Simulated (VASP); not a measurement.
Here is a VASP 6.6.1 calculation.

File INCAR:

```
SYSTEM = GePb3Se
  PREC = Accurate
  ENCUT = 500
  EDIFF = 1E-6
  ISMEAR = 0
  SIGMA = 0.05
  LREAL = .FALSE.
  LASPH = .TRUE.
  NELM = 120
  ALGO = Normal
  ISIF = 2
  LWAVE = .FALSE.
  LCHARG = .FALSE.
  GGA = PS
  NBANDS = 39
  GGA_COMPAT = .FALSE.
```

KPOINTS

```
Automatic mesh
0
G
  4 4 4
  0 0 0
```

Contents of POSCAR:

```
GePb3Se
1.0
    6.2321485043      0.0000000000      0.0000000000
    0.0000000000      6.2321485043      0.0000000000
    0.0000000000      0.0000000000      6.2321485043
Ge Se Pb
1 1 3
Direct
    0.0000000000      0.0000000000      0.0000000000
    0.5000000000      0.5000000000      0.5000000000
    0.5000000000      0.5000000000      0.0000000000
    0.5000000000      0.0000000000      0.5000000000
    0.0000000000      0.5000000000      0.5000000000
```

Potentials or basis: VASP PAW PBE potentials, release 64 (Ge_d, Se, Pb_d).

Launch:

```bash
$ cat potpaw_PBE.64/Ge_d/POTCAR potpaw_PBE.64/Se/POTCAR potpaw_PBE.64/Pb_d/POTCAR > POTCAR
$ mpirun -np 1 vasp_std > vasp.out
```

Problem. Estimate the band gap on the k mesh.

Solution. Zero (bands 31 and 32 overlap by 0.32 eV).

Problem. Predict the pressure.

Solution. -5.9 GPa.

Caveat: the cell stands under tension; the PAW data sets were made with another functional, which shifts forces and pressure a little; spin-orbit coupling is left out, which moves the levels of the heavy elements.

Time and hardware: the PBEsol single point behind this (5 atoms in its input) took 1.8 min of wall time on one MPI rank of Intel Xeon 8481C. The host was shared with other jobs.
